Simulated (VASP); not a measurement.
Crystal: HfOs3.

```
Hf Os
1.0
     3.97000    0.00000    0.00000
     0.00000    3.97000    0.00000
     0.00000    0.00000    3.97000
Hf Os
1 3
Direct
  0.00000 0.00000 0.00000
  0.00000 0.50000 0.50000
  0.50000 0.00000 0.50000
  0.50000 0.50000 0.00000
```

```yaml
Program: VASP 6.6.1
Task: relaxation of cell and atoms
Functional: LDA
Potentials_or_basis: VASP PAW LDA potentials, release 64 (Hf_pv, Os)
Cutoff: 600 eV
k_mesh: 7 × 7 × 7
Occupations: fermi-dirac, width 0.1 eV
Spin: no spin polarisation
```

At the start: pressure -12.9 GPa; volume 15.64 Å³/atom.

Question: Where does the relaxation end?

Answer: Over 4 steps the energy falls by 27.6 meV/atom and the volume is 14.99 Å³/atom (-4.2 %); space group Pm-3m (No. 221, to 0.1 Å) before and after.

Step by step:
| step | energy change (eV) | largest force (eV/Å) | pressure (GPa) | volume (Å³) |
| --- | --- | --- | --- | --- |
| 1 | 0.0000 | 0.0000 | -12.86 | 62.57 |
| 2 | 1.3328 | 0.0000 | 65.50 | 51.87 |
| 3 | -0.1101 | 0.0000 | -0.87 | 60.09 |
| 4 | -0.1105 | 0.0000 | -0.16 | 59.96 |

Final structure:
```
CELL_PARAMETERS angstrom
3.91390 0.00000 0.00000
0.00000 3.91390 0.00000
0.00000 0.00000 3.91390
ATOMIC_POSITIONS crystal
Hf 0.00000 0.00000 0.00000
Os 0.00000 0.50000 0.50000
Os 0.50000 0.00000 0.50000
Os 0.50000 0.50000 0.00000
```

The LDA cell relaxation behind this (4 atoms in its input) took 2.7 min of wall time on one MPI rank of Intel Xeon (Emerald Rapids). Command: `mpirun -np 1 vasp_std > vasp.out`. The host was shared, so the time is rough.
